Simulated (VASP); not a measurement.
# BN (P6_3/mmc) in VASP: a series of runs

The runs below take BN through relaxation of shape and atoms at fixed volume, single point, with PBE+D3(BJ).

Everything below comes from runs of VASP 6.6.1. Logs are shortened: lines on timing, memory, paths and dates and some standing lists are left out, and cuts for length are marked.

## Step 1: The cell of the first run

It takes space group P6_3/mmc (No. 194, hexagonal). The conventional cell has a = 2.478 Å, b = 2.478 Å, c = 6.362 Å, α = 90.00°, β = 90.00°, γ = 120.00°. Within 1.9 Å of B (site symmetry -6m2) lie 3 N at 1.43 Å. Within 1.9 Å of N (site symmetry -6m2) lie 3 B at 1.43 Å.

## Step 2: Relaxation of shape and atoms at fixed volume, PBE+D3(BJ) (8.46 Å³/atom)

The input, INCAR:

```
SYSTEM = BN
PREC = Accurate ; ENCUT = 600
EDIFF = 1E-7 ; ISMEAR = 0
SIGMA = 0.02 ; LREAL = .FALSE.
LASPH = .TRUE. ; NELM = 120
ALGO = Normal ; ISIF = 4
LWAVE = .FALSE. ; LCHARG = .FALSE.
GGA = PE ; IVDW = 12
IBRION = 2 ; NSW = 50
EDIFFG = -0.01 ; GGA_COMPAT = .FALSE.
NELMIN = 4
```

The input, KPOINTS:

```
Automatic mesh
0
G
  12 12 4
  0 0 0
```

The input, POSCAR:

```
BN
1.0
    2.4780440674      0.0000000000      0.0000000000
   -1.2390220337      2.1460491141      0.0000000000
    0.0000000000      0.0000000000      6.3619399252
B N
2 2
Direct
    0.3333333333      0.6666666667      0.2500000000
    0.6666666667      0.3333333333      0.7500000000
    0.3333333333      0.6666666667      0.7500000000
    0.6666666667      0.3333333333      0.2500000000
```

Potentials or basis: VASP PAW PBE potentials, release 64 (B, N).

Run with:

```console
$ cat potpaw_PBE.64/B/POTCAR potpaw_PBE.64/N/POTCAR > POTCAR
$ mpirun -np 1 vasp_std > vasp.out
```

OUTCAR:

```text
SYSTEM = BN
   PREC = Accurate
   ENCUT = 600
   EDIFF = 1E-7
   ISMEAR = 0
   LREAL = .FALSE.
   LASPH = .TRUE.
   NELM = 120
   ISIF = 4
   GGA = PE
   IVDW = 12
   IBRION = 2
   NSW = 50
   EDIFFG = -0.01
   NELMIN = 4
 IVDW          = 12

 ion  position               nearest neighbor table
   1  0.333  0.667  0.250-   4 1.43   4 1.43   4 1.43
   2  0.667  0.333  0.750-   3 1.43   3 1.43   3 1.43
   3  0.333  0.667  0.750-   2 1.43   2 1.43   2 1.43
   4  0.667  0.333  0.250-   1 1.43   1 1.43   1 1.43

  LATTYP: Found a hexagonal cell.
 ALAT       =     2.4780440674
 C/A-ratio  =     2.5673231598

  Lattice vectors:

 A1 = (   2.4780440674,   0.0000000000,   0.0000000000)
 A2 = (  -1.2390220337,   2.1460491141,   0.0000000000)
 A3 = (   0.0000000000,   0.0000000000,   6.3619399252)

Analysis of symmetry for initial positions (statically):
=====================================================================
 Subroutine PRICEL returns:
 Original cell was already a primitive cell.

 Routine SETGRP: Setting up the symmetry group for a
 hexagonal supercell.

 Subroutine GETGRP returns: Found 24 space group operations
 (whereof 12 operations were pure point group operations)
 out of a pool of 24 trial point group operations.

The static configuration has the point symmetry D_3d.
 The point group associated with its full space group is D_6h.

Analysis of symmetry for dynamics (positions and initial velocities):
=====================================================================
 Subroutine PRICEL returns:
 Original cell was already a primitive cell.

 Routine SETGRP: Setting up the symmetry group for a
 hexagonal supercell.

 Subroutine GETGRP returns: Found 24 space group operations
 (whereof 12 operations were pure point group operations)
 out of a pool of 24 trial point group operations.

The dynamic configuration has the point symmetry D_3d.
 The point group associated with its full space group is D_6h.

 Subroutine INISYM returns: Found 24 space group operations
 (whereof 12 operations are pure point group operations),
 and found     1 'primitive' translations

----------------------------------------------------------------------------------------

                                     Primitive cell

  volume of cell :      33.8328

  direct lattice vectors                    reciprocal lattice vectors
     2.478044067  0.000000000  0.000000000     0.403544075  0.232986280  0.000000000
    -1.239022034  2.146049114  0.000000000     0.000000000  0.465972560  0.000000000
     0.000000000  0.000000000  6.361939925     0.000000000  0.000000000  0.157184760

  length of vectors
     2.478044067  2.478044067  6.361939925     0.465972560  0.465972560  0.157184760

  position of ions in fractional coordinates (direct lattice)
     0.333333333  0.666666667  0.250000000
     0.666666667  0.333333333  0.750000000
     0.333333333  0.666666667  0.750000000
     0.666666667  0.333333333  0.250000000

  ion indices of the primitive-cell ions
   primitive index   ion index
                 1           1
                 2           2
                 3           3
                 4           4

----------------------------------------------------------------------------------------

 KPOINTS: Automatic mesh

Automatic generation of k-mesh.
 Grid dimensions read from file:
 generate k-points for:   12   12    4

 Generating k-lattice:

  Cartesian coordinates                     Fractional coordinates (reciprocal lattice)
     0.033628673  0.019415523  0.000000000     0.083333333  0.000000000  0.000000000
     0.000000000  0.038831047  0.000000000     0.000000000  0.083333333  0.000000000
     0.000000000  0.000000000  0.039296190     0.000000000  0.000000000  0.250000000

  Length of vectors
     0.038831047  0.038831047  0.039296190

  Shift w.r.t. Gamma in fractional coordinates (k-lattice)
     0.000000000  0.000000000  0.000000000

 Subroutine IBZKPT returns following result:
 ===========================================

 Found     57 irreducible k-points:

 Following reciprocal coordinates:
            Coordinates               Weight
  0.000000  0.000000  0.000000      1.000000
  0.083333  0.000000  0.000000      6.000000
  0.166667  0.000000  0.000000      6.000000
  0.250000  0.000000  0.000000      6.000000
  0.333333  0.000000  0.000000      6.000000
  0.416667  0.000000  0.000000      6.000000
[... 16 lines left out ...]
  0.250000  0.000000  0.250000     12.000000
  0.333333  0.000000  0.250000     12.000000
 [... further k-points ...]
   k-points           NKPTS =     57   k-points in BZ     NKDIM =     57   number of bands    NBANDS=     12
   number of dos      NEDOS =    301   number of ions     NIONS =      4
   total plane-waves  NPLWV =  21600
   dimension x,y,z NGX =    20 NGY =   20 NGZ =   54
   dimension x,y,z NGXF=    40 NGYF=   40 NGZF=  108
   ions per type =               2   2
[... 13 lines left out ...]
   LREAL  =      F    real-space projection
   EDIFFG = -.1E-01   stopping-criterion for IOM
   NSW    =     50    number of steps for IOM
   IBRION =      2    ionic relax: 0-MD 1-quasi-New 2-CG
   NFREE  =      1    steps in history (QN), initial steepest desc. (CG)
   ISIF   =      4    stress and relaxation
   ISYM   =      2    0-nonsym 1-usesym 2-fastsym
   POTIM  = 0.5000    time-step for ionic-motion
   TEBEG  =    0.0;   TEEND  =   0.0 temperature during run
   PSTRESS=    0.0 pullay stress
   NELECT =      16.0000    total number of electrons
   NUPDOWN=      -1.0000    fix difference up-down
   EMIN   =  10.00;   EMAX   =-10.00  energy-range for DOS
   EFERMI =   0.00;   METHOD = LEGACY
   ISMEAR =     0;   SIGMA  =   0.02  broadening in eV -4-tet -1-fermi 0-gaus
   EFERMI_NEDOS =   21; number of points for ismear=-14 and -15
   IALGO  =     38    algorithm
   IMIX   =      4    mixing-type and parameters
     AMIX     =   0.40;   BMIX     =  1.00
     AMIX_MAG =   1.60;   BMIX_MAG =  1.00
  volume/ion in A,a.u.               =       8.46        57.08
  Fermi-wavevector in a.u.,A,eV,Ry     =   1.275466  2.410280 22.134127  1.626812
  Thomas-Fermi vector in A             =   2.408176
   LORBIT       =      0    0 simple, 1 ext, 2 COOP (PROOUT), +10 PAW based schemes
   GGA     = PE    functional components
   LHFCALC =     F    Hartree Fock is set to
   AEXX    =    0.0000 exact exchange contribution
   IVDW    =    12    specifies the selected vdW correction
   LEPSILON=     F    determine dielectric tensor
   LRPA    =     F    only Hartree local field effects (RPA)
 conjugate gradient relaxation of ions
 non-spin polarized calculation
 Gauss-broadening in eV      SIGMA  =   0.02
  energy-cutoff  :      600.00
  volume of cell :       33.83
 maximum number of plane-waves:      1155
 NGX is ok and might be reduce to    20

--------------------------------------- Ionic step        1  -------------------------------------------

 number of electron      15.9999999 magnetization

 Free energy of the ion-electron system (eV)
  ---------------------------------------------------
  ext. energy  EPLUGINS =         0.00000000
  ---------------------------------------------------
  free energy    TOTEN  =       -35.07777236 eV

  energy without entropy =      -35.07777236  energy(sigma->0) =      -35.07777236

------------------------ aborting loop because EDIFF is reached ----------------------------------------

 Edisp (eV)   -0.60714

 E8    (eV) :    -0.1787

  FORCE on cell =-STRESS in cart. coord.  units (eV):
  Direction    XX          YY          ZZ          XY          YZ          ZX
  --------------------------------------------------------------------------------------
  -------------------------------------------------------------------------------------
  Total       2.81723     2.81723     0.24477    -0.00000     0.00000     0.00000
  in kB     133.41214   133.41214    11.59139    -0.00000     0.00000     0.00000
  external pressure =       92.81 kB  Pullay stress =        0.00 kB
[... 65 lines left out ...]
  energy  without entropy=      -35.7089635350  energy(sigma->0) =      -35.70896353

--------------------------------------- Ionic step        3  -------------------------------------------

 number of electron      16.0000000 magnetization

 Free energy of the ion-electron system (eV)
  ---------------------------------------------------
  ext. energy  EPLUGINS =         0.00000000
  ---------------------------------------------------
  free energy    TOTEN  =       -35.09979415 eV

  energy without entropy =      -35.09979415  energy(sigma->0) =      -35.09979415

 E-fermi :   2.9878     XC(G=0): -10.4849

 val. band max:        2.8617149616   @ k =   0.3333   0.2500   0.0000
 cond. band min:       7.0053430278   @ k =   0.5000   0.0000   0.0000
 fundamental gap:      4.1436280662
 Fermi energy:         2.9878129469

 k-point     1 :       0.0000    0.0000    0.0000
  band No.  band energies     occupation
      1     -15.0973      2.00000
      2     -14.6338      2.00000
      3      -3.7257      2.00000
      4      -0.8903      2.00000
      5       1.4670      2.00000
      6       1.4670      2.00000
      7       1.5348      2.00000
      8       1.5348      2.00000
      9       8.5077      0.00000
     10      13.8432      0.00000
     11      14.3332      0.00000
     12      14.3332      0.00000
[... 331 lines left out ...]
 k-point    24 :       0.3333    0.0000    0.2500
  band No.  band energies     occupation
      1     -13.0383      2.00000
      2     -12.7999      2.00000
      3      -4.1144      2.00000
      4      -4.0110      2.00000
      5      -0.7905      2.00000
      6      -0.7143      2.00000
      7      -0.5869      2.00000
      8       1.0458      2.00000
      9       9.5740      0.00000
     10      10.4416      0.00000
     11      12.0964      0.00000
     12      13.0388      0.00000

 [... further k-points ...]

------------------------ aborting loop because EDIFF is reached ----------------------------------------

 Edisp (eV)   -0.60939

 E8    (eV) :    -0.1797

  FORCE on cell =-STRESS in cart. coord.  units (eV):
  Direction    XX          YY          ZZ          XY          YZ          ZX
  --------------------------------------------------------------------------------------
  -------------------------------------------------------------------------------------
  Total       0.43580     0.43580     0.43902     0.00000    -0.00000     0.00000
  in kB      20.63742    20.63742    20.79010     0.00000    -0.00000     0.00000
  external pressure =       20.69 kB  Pullay stress =        0.00 kB
[... 19 lines left out ...]
  FREE ENERGIE OF THE ION-ELECTRON SYSTEM (eV)
  ---------------------------------------------------
  free  energy   TOTEN  =       -35.7091793547 eV

  energy  without entropy=      -35.7091793547  energy(sigma->0) =      -35.70917935

 reached required accuracy - stopping structural energy minimisation
```

Run time: 54 s. Hardware: 1 thread of Intel Xeon (Emerald Rapids), shared host; peak memory 0.18 GiB.

Results:

* Free energy: -35.7092 eV
* Energy gained by relaxing: 6.1 meV/atom
* Ionic steps: 3
* Pressure after relaxing: 2.1 GPa
* Band gap on the k mesh: 4.14 eV (least direct gap 4.49 eV)
* Dispersion energy per atom: -0.152 eV

The path:
| step | energy change (eV) | largest force (eV/Å) | pressure (GPa) | volume (Å³) |
| --- | --- | --- | --- | --- |
| 1 | 0.0000 | 0.0000 | 9.28 | 33.83 |
| 2 | -0.0241 | 0.0000 | 1.40 | 33.83 |
| 3 | -0.0243 | 0.0000 | 2.07 | 33.83 |

Final structure:
```
CELL_PARAMETERS angstrom
2.50173 0.00000 0.00000
-1.25086 2.16656 0.00000
0.00000 0.00000 6.24205
ATOMIC_POSITIONS crystal
B 0.33333 0.66667 0.25000
B 0.66667 0.33333 0.75000
N 0.33333 0.66667 0.75000
N 0.66667 0.33333 0.25000
```

Levels at points of the mesh, in eV from the valence-band top:
```csv
k point,band 6,band 7,band 8,band 9,band 10,band 11
"(0.00, 0.00, 0.00)",-1.39,-1.33,-1.33,5.65,10.98,11.47
"(0.50, 0.00, 0.00)",-4.11,-1.73,-0.35,4.14,5.91,9.58
"(0.00, 0.00, 0.50)",-1.36,-1.36,-1.36,8.35,8.35,11.57
"(0.50, 0.00, 0.50)",-4.17,-0.99,-0.99,4.67,4.67,9.93
```

A k mesh can miss the band edges.

## Step 3: Single point, PBE+D3(BJ)

This run uses another cell than the first one, of 9.00 Å³/atom.

The input, INCAR:

```
SYSTEM = BN
PREC = Accurate
ENCUT = 600
EDIFF = 1E-6
ISMEAR = 0
SIGMA = 0.02
LREAL = .False.
LASPH = .True.
NELM = 120
ALGO = Normal
ISIF = 2
LWAVE = .False.
LCHARG = .False.
GGA = PE
IVDW = 12
NBANDS = 16
GGA_COMPAT = .False.
```

The input, KPOINTS:

```
Automatic mesh
0
Gamma
  12 12 4
  0 0 0
```

The input, POSCAR:

```
BN
1.0
    2.5064232130      0.0000000000      0.0000000000
   -1.2532116065      2.1706261751      0.0000000000
    0.0000000000      0.0000000000      6.6156261093
B N
2 2
Direct
    0.3333333333      0.6666666667      0.2500000000
    0.6666666667      0.3333333333      0.7500000000
    0.3333333333      0.6666666667      0.7500000000
    0.6666666667      0.3333333333      0.2500000000
```

Potentials or basis: VASP PAW PBE potentials, release 64 (B, N).

Run with:

```console
$ cat potpaw_PBE.64/B/POTCAR potpaw_PBE.64/N/POTCAR > POTCAR
$ mpirun -np 1 vasp_std > vasp.out
```

Wall time 41 s (1 thread of Intel Xeon 8481C, shared host); peak memory 0.18 GiB.

The run converged. Its results:

| Item | Value |
| --- | --- |
| Free energy | -35.7242 eV |
| Pressure | -0.1 GPa |
| Band gap on the k mesh | 4.27 eV (least direct gap 4.63 eV) |
| Dispersion energy per atom | -0.142 eV |

Stress tensor (GPa, compression positive):
```
-0.02  0.00  0.00
 0.00 -0.02  0.00
 0.00  0.00 -0.24
```

Levels at points of the mesh, in eV from the valence-band top:
```
           k point  band 5  band 6  band 7  band 8  band 9  band 10  band 11  band 12
(0.00, 0.00, 0.00)   -1.33   -1.33   -1.29   -1.29    5.29    10.35    11.52    11.52
(0.50, 0.00, 0.00)   -4.14   -4.07   -1.45   -0.42    4.27     5.66     9.51     9.92
(0.00, 0.00, 0.50)   -1.31   -1.31   -1.31   -1.31    7.67     7.67    11.59    11.59
(0.50, 0.00, 0.50)   -4.11   -4.11   -0.91   -0.91    4.73     4.73     9.89     9.89
```

## Step 4: Single point, PBE+D3(BJ) (8.82 Å³/atom)

This run uses another cell than the first one, of 8.82 Å³/atom.

The input, INCAR:

```
SYSTEM = BN
ALGO     = Normal         ! electronic algorithm
EDIFF    = 1E-6           ! SCF threshold, eV
ENCUT    = 600            ! plane-wave cutoff, eV
GGA      = PE             ! functional
GGA_COMPAT= .FALSE.      
ISIF     = 2              ! what is computed and relaxed
ISMEAR   = 0              ! smearing method
IVDW     = 12             ! dispersion correction
LASPH    = .TRUE.         ! aspherical terms in the spheres
LCHARG   = .FALSE.        ! write CHGCAR
LREAL    = .FALSE.        ! projectors in reciprocal space
LWAVE    = .FALSE.        ! write WAVECAR
NBANDS   = 16             ! bands
NELM     = 120            ! most SCF steps
PREC     = Accurate       ! precision mode
SIGMA    = 0.01           ! smearing width, eV
```

The input, KPOINTS:

```
k-points
0
G
  12 12 4
  0 0 0
```

The input, POSCAR:

```
BN
1.0
    2.5049490595      0.0000000000      0.0000000000
   -1.2524745297      2.1693495207      0.0000000000
    0.0000000000      0.0000000000      6.4909466461
B N
2 2
Direct
    0.3333333333      0.6666666667      0.2500000000
    0.6666666667      0.3333333333      0.7500000000
    0.3333333333      0.6666666667      0.7500000000
    0.6666666667      0.3333333333      0.2500000000
```

Run with:

```console
$ cat potpaw_PBE.64/B/POTCAR potpaw_PBE.64/N/POTCAR > POTCAR
$ mpirun -np 1 vasp_std > vasp.out
```

It took 39 s on 1 thread of Intel Xeon 8481C, shared host; peak memory 0.18 GiB.

It converged, with:

```yaml
Free_energy: -35.7227 eV
Pressure: 0.5 GPa
Band_gap_on_the_k_mesh: 4.22 eV (least direct gap 4.62 eV)
Dispersion_energy_per_atom: -0.145 eV
```

Stress tensor (GPa, compression positive):
```
0.60 0.00 0.00
0.00 0.60 0.00
0.00 0.00 0.37
```

Levels at points of the mesh, in eV from the valence-band top:
```csv
k point,band 4,band 5,band 6,band 7,band 8,band 9,band 10,band 11,band 12,band 13
"(0.00, 0.00, 0.00)",-3.96,-1.35,-1.35,-1.31,-1.31,5.39,10.56,11.51,11.51,11.65
"(0.50, 0.00, 0.00)",-8.85,-4.17,-4.09,-1.54,-0.40,4.22,5.73,9.53,9.91,12.81
"(0.00, 0.00, 0.50)",-5.29,-1.33,-1.33,-1.33,-1.33,7.88,7.88,11.58,11.58,11.58
"(0.50, 0.00, 0.50)",-8.89,-4.13,-4.13,-0.94,-0.94,4.71,4.71,9.90,9.90,13.70
```

## Step 5: Single point, PBE+D3(BJ) (8.73 Å³/atom)

This run uses another cell than the first one, of 8.73 Å³/atom.

The input, INCAR:

```
ALGO     = Normal         # electronic algorithm
EDIFF    = 1E-6           # SCF threshold, eV
ENCUT    = 600            # plane-wave cutoff, eV
GGA      = PE             # functional
GGA_COMPAT= False        
ISIF     = 2              # what is computed and relaxed
ISMEAR   = 0              # smearing method
IVDW     = 12             # dispersion correction
LASPH    = True           # aspherical terms in the spheres
LCHARG   = True           # write CHGCAR
LELF     = True           # ELF
LREAL    = False          # projectors in reciprocal space
LVHAR    = True         
LWAVE    = False          # write WAVECAR
NBANDS   = 16             # bands
NELM     = 120            # most SCF steps
PREC     = Accurate       # precision mode
SIGMA    = 0.02           # smearing width, eV
```

The input, KPOINTS:

```
k-points
0
Gamma
  12 12 4
```

The input, POSCAR:

```
BN
1.0
    2.5041306588      0.0000000000      0.0000000000
   -1.2520653294      2.1686407650      0.0000000000
    0.0000000000      0.0000000000      6.4289126355
B N
2 2
Direct
    0.3333333333      0.6666666667      0.2500000000
    0.6666666667      0.3333333333      0.7500000000
    0.3333333333      0.6666666667      0.7500000000
    0.6666666667      0.3333333333      0.2500000000
```

Run with:

```console
$ cat potpaw_PBE.64/B/POTCAR potpaw_PBE.64/N/POTCAR > POTCAR
$ mpirun -np 1 vasp_std > vasp.out
```

It took 21 s on 1 thread of Intel Xeon 8481C, shared host; peak memory 0.18 GiB.

Results (log left out):

| Property | Result |
| --- | --- |
| Free energy | -35.7208 eV |
| Pressure | 0.9 GPa |
| Band gap on the k mesh | 4.20 eV (least direct gap 4.58 eV) |
| Dispersion energy per atom | -0.147 eV |

Stress tensor (GPa, compression positive):
```
0.95 0.00 0.00
0.00 0.95 0.00
0.00 0.00 0.73
```

Levels at points of the mesh, in eV from the valence-band top:
```
           k point  band 4  band 5  band 6  band 7  band 8  band 9  band 10  band 11  band 12  band 13
(0.00, 0.00, 0.00)   -3.91   -1.36   -1.36   -1.31   -1.31    5.45    10.66    11.50    11.50    11.66
(0.50, 0.00, 0.00)   -8.86   -4.18   -4.09   -1.58   -0.38    4.20     5.77     9.54     9.89    12.85
(0.00, 0.00, 0.50)   -5.31   -1.34   -1.34   -1.34   -1.34    7.99     7.99    11.58    11.58    11.58
(0.50, 0.00, 0.50)   -8.91   -4.14   -4.14   -0.95   -0.95    4.70     4.70     9.91     9.91    13.75
```

## Step 6: Overview

```tsv
task	cell	smearing	gap on the mesh (eV)	pressure (GPa)
relaxation of shape and atoms at fixed volume	relaxed from a = 2.478, b = 2.478, c = 6.362 Å, angles 90.0, 90.0, 120.0°, 4 atoms	gaussian 0.02 eV	4.14	2.1
single point	a = 2.506, b = 2.506, c = 6.616 Å, angles 90.0, 90.0, 120.0°, 4 atoms	gaussian 0.02 eV	4.27	-0.1
single point	a = 2.505, b = 2.505, c = 6.491 Å, angles 90.0, 90.0, 120.0°, 4 atoms	gaussian 0.01 eV	4.22	0.5
single point	a = 2.504, b = 2.504, c = 6.429 Å, angles 90.0, 90.0, 120.0°, 4 atoms	gaussian 0.02 eV	4.20	0.9
```

Alike in all rows: level PBE+D3(BJ); potentials or basis VASP PAW PBE potentials, release 64 (B, N); no spin polarisation; k mesh 12 × 12 × 4; cutoff (eV) 600.

Absolute energies hang on the potentials; compare differences alone.
